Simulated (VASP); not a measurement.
# Mn (P6_3/mmc) in VASP: notebook

Mn is run at these levels: PBE; tasks: single point.

Everything below comes from runs of VASP 6.6.1. Logs are shortened: lines on timing, memory, paths and dates and some standing lists are left out, and cuts for length are marked.

### 1 The cell of the first run

Symmetry: P6_3/mmc, No. 194, hexagonal system. The conventional cell has a = 2.398 Å, b = 2.398 Å, c = 3.887 Å, α = 90.00°, β = 90.00°, γ = 120.00°. Within 3.2 Å of Mn (site symmetry -6m2) lie 12 Mn at 2.39 to 2.40 Å.

### 2 Single point, PBE

INCAR reads:

```
SYSTEM = Mn
ALGO = Fast
EDIFF = 1E-6
ENCUT = 520
GGA = PE
ISIF = 2
ISMEAR = 0
LASPH = .True.
LCHARG = .False.
LREAL = .False.
LWAVE = .False.
NBANDS = 20
NELM = 60
PREC = Accurate
SIGMA = 0.05
```

KPOINTS reads:

```
k-points
0
Gamma
  15 15 8
  0 0 0
```

POSCAR reads:

```
Mn
1.0
    2.3979336265      0.0000000000      0.0000000000
   -1.1989668132      2.0766714372      0.0000000000
    0.0000000000      0.0000000000      3.8872485329
Mn
2
Direct
    0.6666666700      0.3333333300      0.7500000000
    0.3333333300      0.6666666700      0.2500000000
```

Potentials or basis: VASP PAW PBE potentials, release 64 (Mn_pv).

Launch:

```sh
cat potpaw_PBE.64/Mn_pv/POTCAR > POTCAR
mpirun -np 1 vasp_std > vasp.out
```

OUTCAR:

```text
SYSTEM = Mn
   EDIFF = 1E-6
   ENCUT = 520
   GGA = PE
   ISIF = 2
   ISMEAR = 0
   LASPH = .True.
   LREAL = .False.
   NELM = 60
   PREC = Accurate

 ion  position               nearest neighbor table
   1  0.667  0.333  0.750-   2 2.39   2 2.39   2 2.39   2 2.39   2 2.39   2 2.39
   2  0.333  0.667  0.250-   1 2.39   1 2.39   1 2.39   1 2.39   1 2.39   1 2.39

  LATTYP: Found a hexagonal cell.
 ALAT       =     2.3979336265
 C/A-ratio  =     1.6210826229

  Lattice vectors:

 A1 = (   2.3979336265,   0.0000000000,   0.0000000000)
 A2 = (  -1.1989668132,   2.0766714372,   0.0000000000)
 A3 = (   0.0000000000,   0.0000000000,   3.8872485329)

Analysis of symmetry for initial positions (statically):
=====================================================================
 Subroutine PRICEL returns:
 Original cell was already a primitive cell.

 Routine SETGRP: Setting up the symmetry group for a
 hexagonal supercell.

 Subroutine GETGRP returns: Found 24 space group operations
 (whereof 12 operations were pure point group operations)
 out of a pool of 24 trial point group operations.

The static configuration has the point symmetry D_3d.
 The point group associated with its full space group is D_6h.

Analysis of symmetry for dynamics (positions and initial velocities):
=====================================================================
 Subroutine PRICEL returns:
 Original cell was already a primitive cell.

 Routine SETGRP: Setting up the symmetry group for a
 hexagonal supercell.

 Subroutine GETGRP returns: Found 24 space group operations
 (whereof 12 operations were pure point group operations)
 out of a pool of 24 trial point group operations.

The dynamic configuration has the point symmetry D_3d.
 The point group associated with its full space group is D_6h.

 Subroutine INISYM returns: Found 24 space group operations
 (whereof 12 operations are pure point group operations),
 and found     1 'primitive' translations

----------------------------------------------------------------------------------------

                                     Primitive cell

  volume of cell :      19.3574

  direct lattice vectors                    reciprocal lattice vectors
     2.397933626  0.000000000  0.000000000     0.417025721  0.240769912  0.000000000
    -1.198966813  2.076671437  0.000000000     0.000000000  0.481539825  0.000000000
     0.000000000  0.000000000  3.887248533     0.000000000  0.000000000  0.257251367

  length of vectors
     2.397933626  2.397933627  3.887248533     0.481539825  0.481539825  0.257251367

  position of ions in fractional coordinates (direct lattice)
     0.666666670  0.333333330  0.750000000
     0.333333330  0.666666670  0.250000000

  ion indices of the primitive-cell ions
   primitive index   ion index
                 1           1
                 2           2

----------------------------------------------------------------------------------------

 KPOINTS: k-points

Automatic generation of k-mesh.
 Grid dimensions read from file:
 generate k-points for:   15   15    8

 Generating k-lattice:

  Cartesian coordinates                     Fractional coordinates (reciprocal lattice)
     0.027801715  0.016051327  0.000000000     0.066666667  0.000000000  0.000000000
     0.000000000  0.032102655  0.000000000     0.000000000  0.066666667  0.000000000
     0.000000000  0.000000000  0.032156421     0.000000000  0.000000000  0.125000000

  Length of vectors
     0.032102655  0.032102655  0.032156421

  Shift w.r.t. Gamma in fractional coordinates (k-lattice)
     0.000000000  0.000000000  0.000000000

 Subroutine IBZKPT returns following result:
 ===========================================

 Found    135 irreducible k-points:

 Following reciprocal coordinates:
            Coordinates               Weight
  0.000000  0.000000  0.000000      1.000000
  0.066667 -0.000000  0.000000      6.000000
  0.133333  0.000000  0.000000      6.000000
  0.200000  0.000000  0.000000      6.000000
  0.266667  0.000000  0.000000      6.000000
  0.333333  0.000000  0.000000      6.000000
[... 16 lines left out ...]
  0.333333  0.200000  0.000000     12.000000
  0.400000  0.200000  0.000000      6.000000
 [... further k-points ...]
   k-points           NKPTS =    135   k-points in BZ     NKDIM =    135   number of bands    NBANDS=     20
   number of dos      NEDOS =    301   number of ions     NIONS =      2
   total plane-waves  NPLWV =   9720
   dimension x,y,z NGX =    18 NGY =   18 NGZ =   30
   dimension x,y,z NGXF=    36 NGYF=   36 NGZF=   60
   ions per type =               2
   NGX,Y,Z   is equivalent  to a cutoff of  12.48, 12.48, 12.83 a.u.
   NGXF,Y,Z  is equivalent  to a cutoff of  24.96, 24.96, 25.66 a.u.
 SYSTEM =  Mn
   PREC   = accura    normal or accurate (medium, high low for compatibility)
   ISTART =      0    job   : 0-new  1-cont  2-samecut
   ICHARG =      2    charge: 1-file 2-atom 10-const
   ISPIN  =      1    spin polarized calculation?
   LNONCOLLINEAR =      F non collinear calculations
   LSORBIT =      F    spin-orbit coupling
   LASPH  =      T    aspherical Exc in radial PAW
   ENCUT  =  520.0 eV  38.22 Ry    6.18 a.u.   4.46  4.46  7.23*2*pi/ulx,y,z
   NELM   =     60;   NELMIN=  2; NELMDL= -5     # of ELM steps
   EDIFF  = 0.1E-05   stopping-criterion for ELM
   LREAL  =      F    real-space projection
   EDIFFG = 0.1E-04   stopping-criterion for IOM
   NSW    =      0    number of steps for IOM
   IBRION =     -1    ionic relax: 0-MD 1-quasi-New 2-CG
   NFREE  =      0    steps in history (QN), initial steepest desc. (CG)
   ISIF   =      2    stress and relaxation
   ISYM   =      2    0-nonsym 1-usesym 2-fastsym
   POTIM  = 0.5000    time-step for ionic-motion
   TEBEG  =    0.0;   TEEND  =   0.0 temperature during run
   PSTRESS=    0.0 pullay stress
   NELECT =      26.0000    total number of electrons
   NUPDOWN=      -1.0000    fix difference up-down
   EMIN   =  10.00;   EMAX   =-10.00  energy-range for DOS
   EFERMI =   0.00;   METHOD = LEGACY
   ISMEAR =     0;   SIGMA  =   0.05  broadening in eV -4-tet -1-fermi 0-gaus
   EFERMI_NEDOS =   21; number of points for ismear=-14 and -15
   IALGO  =     68    algorithm
   IMIX   =      4    mixing-type and parameters
     AMIX     =   0.40;   BMIX     =  1.00
     AMIX_MAG =   1.60;   BMIX_MAG =  1.00
  volume/ion in A,a.u.               =       9.68        65.32
  Fermi-wavevector in a.u.,A,eV,Ry     =   1.806274  3.413362 44.390698  3.262624
  Thomas-Fermi vector in A             =   2.865799
   LORBIT       =      0    0 simple, 1 ext, 2 COOP (PROOUT), +10 PAW based schemes
   GGA     = PE    functional components
   LHFCALC =     F    Hartree Fock is set to
   AEXX    =    0.0000 exact exchange contribution
   IVDW    =     0    specifies the selected vdW correction
   LEPSILON=     F    determine dielectric tensor
   LRPA    =     F    only Hartree local field effects (RPA)
 non-spin polarized calculation
 RMM-DIIS sequential band-by-band and
 Gauss-broadening in eV      SIGMA  =   0.05
  energy-cutoff  :      520.00
  volume of cell :       19.36
 maximum number of plane-waves:       543
 NGX is ok and might be reduce to    18
   NGX =  9   NGY =  9   NGZ = 15

 number of electron      25.9999981 magnetization

 Free energy of the ion-electron system (eV)
  ---------------------------------------------------
  ext. energy  EPLUGINS =         0.00000000
  ---------------------------------------------------
  free energy    TOTEN  =       -17.68246580 eV

  energy without entropy =      -17.67971596  energy(sigma->0) =      -17.68109088

 E-fermi :  11.8917     XC(G=0): -14.6646

 val. band max:       11.8916619516   @ k =   0.1333   0.1333   0.3750
 cond. band min:      11.9124273060   @ k =   0.3333   0.3333   0.5000
 fundamental gap:      0.0207653544
 Fermi energy:        11.8916979354

 k-point     1 :       0.0000    0.0000    0.0000
  band No.  band energies     occupation
      1     -36.5695      2.00000
      2     -35.6377      2.00000
      3     -35.6377      2.00000
      4     -35.4962      2.00000
      5     -35.4962      2.00000
      6     -35.4890      2.00000
[... 12 lines left out ...]
     19      22.4437      0.00000
     20      33.4186      0.00000

 k-point     2 :       0.0667   -0.0000    0.0000
  band No.  band energies     occupation
      1     -36.5539      2.00000
      2     -35.6722      2.00000
      3     -35.6487      2.00000
      4     -35.5322      2.00000
      5     -35.5011      2.00000
      6     -35.4947      2.00000
[... 12 lines left out ...]
     19      22.4377      0.00000
     20      33.2431      0.00000

 k-point     3 :       0.1333    0.0000    0.0000
  band No.  band energies     occupation
      1     -36.5085      2.00000
      2     -35.7703      2.00000
      3     -35.6792      2.00000
      4     -35.6323      2.00000
      5     -35.5156      2.00000
      6     -35.5119      2.00000
[... 12 lines left out ...]
     19      22.4264      0.00000
     20      32.1322      0.00000

 k-point     4 :       0.2000    0.0000    0.0000
  band No.  band energies     occupation
      1     -36.4377      2.00000
      2     -35.9157      2.00000
      3     -35.7760      2.00000
      4     -35.7227      2.00000
      5     -35.5410      2.00000
      6     -35.5381      2.00000
[... 12 lines left out ...]
     19      22.4224      0.00000
     20      29.8180      0.00000

 k-point     5 :       0.2667    0.0000    0.0000
  band No.  band energies     occupation
      1     -36.3485      2.00000
      2     -36.0836      2.00000
      3     -35.9359      2.00000
      4     -35.7711      2.00000
      5     -35.5822      2.00000
      6     -35.5652      2.00000
[... 12 lines left out ...]
     19      22.3966      0.00000
     20      27.2715      0.00000
[... 353 lines left out ...]
      6     -35.6482      2.00000
[... 12 lines left out ...]
     19      22.7719      0.00000
     20      25.8934      0.00000

 k-point    22 :       0.2667    0.2000    0.0000
  band No.  band energies     occupation
      1     -36.2654      2.00000
      2     -36.1792      2.00000
      3     -36.1337      2.00000
      4     -35.9169      2.00000
      5     -35.7543      2.00000
      6     -35.7057      2.00000
[... 12 lines left out ...]
     19      23.3954      0.00000
     20      24.4099      0.00000

 k-point    23 :       0.3333    0.2000    0.0000
  band No.  band energies     occupation
      1     -36.3353      2.00000
      2     -36.1883      2.00000
      3     -36.0512      2.00000
      4     -35.9900      2.00000
      5     -35.7927      2.00000
      6     -35.7651      2.00000
[... 12 lines left out ...]
     19      24.1727      0.00000
     20      25.0465      0.00000

 k-point    24 :       0.4000    0.2000    0.0000
  band No.  band energies     occupation
      1     -36.3597      2.00000
      2     -36.1853      2.00000
      3     -36.0227      2.00000
      4     -36.0114      2.00000
      5     -35.8059      2.00000
      6     -35.7967      2.00000
[... 12 lines left out ...]
     19      24.0812      0.00000
     20      26.3400      0.00000

 [... further k-points ...]
[... 5 lines left out ...]
  --------------------------------------------------------------------------------------
  -------------------------------------------------------------------------------------
  Total        4.2878452      4.2878452      4.3314204      0.0000000     -0.0000000      0.0000000
  in kB      354.8970791    354.8970791    358.5037154      0.0000000     -0.0000000      0.0000000
  external PRESSURE =     356.0992912 kB  Pullay stress =       0.0000000 kB

 VOLUME and BASIS-vectors are now :
 -----------------------------------------------------------------------------
  energy-cutoff  :      520.00
  volume of cell :       19.36
      direct lattice vectors                 reciprocal lattice vectors
     2.397933626  0.000000000  0.000000000     0.417025721  0.240769912  0.000000000
    -1.198966813  2.076671437  0.000000000     0.000000000  0.481539825  0.000000000
     0.000000000  0.000000000  3.887248533     0.000000000  0.000000000  0.257251367

 POSITION                                       TOTAL-FORCE (eV/Angst)
 -----------------------------------------------------------------------------------
      1.19897      0.69222      2.91544        -0.000000     -0.000000      0.000000
     -0.00000      1.38445      0.97181         0.000000      0.000000      0.000000
 -----------------------------------------------------------------------------------
    total drift:                               -0.000002      0.000001     -0.000000

  FREE ENERGIE OF THE ION-ELECTRON SYSTEM (eV)
  ---------------------------------------------------
  free  energy   TOTEN  =       -17.6824657997 eV

  energy  without entropy=      -17.6797159577  energy(sigma->0) =      -17.68109088
```

Run time: 44 s. Hardware: 1 thread of AMD EPYC 7R13, shared host; peak memory 0.13 GiB.

Results:

```yaml
Free_energy: -17.6825 eV
Pressure: 35.6 GPa
Band_gap_on_the_k_mesh: zero (band 13 reaches 12.98 eV, above the bottom of band 14 at 10.71 eV)
```

Stress tensor (GPa, compression positive):
```
35.49  0.00  0.00
 0.00 35.49  0.00
 0.00  0.00 35.85
```

Caveat: the run has no spin polarisation. Spin polarisation is off, so any magnetic state and its effect on volume and gap are missing.

[end of part 1 of 2]
